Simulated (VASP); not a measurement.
AlN: single point with PBE

The system is AlN.

```
Al N
1.0
     0.00000    2.18488    2.18488
     2.18488    0.00000    2.18488
     2.18488    2.18488    0.00000
Al N
1 1
Direct
  0.00000 0.00000 0.00000
  0.75000 0.75000 0.75000
```

```json
{
  "Program": "VASP 6.6.1",
  "Task": "single point",
  "Functional": "PBE",
  "Potentials or basis": "VASP PAW PBE potentials, release 64 (Al, N)",
  "Cutoff": "600 eV",
  "k mesh": "8 × 8 × 8",
  "Occupations": "methfessel-paxton, width 0.5 eV",
  "Spin": "no spin polarisation"
}
```

```yaml
Pressure: 4.2 GPa
Band_gap_on_the_k_mesh: 3.32 eV (least direct gap 4.19 eV)
```

Levels at points of the mesh, in eV from the valence-band top:
```csv
k point,band 2,band 3,band 4,band 5,band 6,band 7
"(0.00, 0.00, 0.00)",0.00,0.00,0.00,4.19,12.55,12.55
"(0.50, 0.00, 0.00)",-5.85,-0.48,-0.48,7.37,9.86,11.14
"(0.50, 0.50, 0.00)",-4.90,-1.77,-1.77,3.32,8.61,13.94
```

It took 16 s on 1 thread of Intel Xeon 8481C, with other jobs on the host, peak memory 0.14 GiB.

Caveat: the cell stands under pressure. A k mesh can miss the band edges.
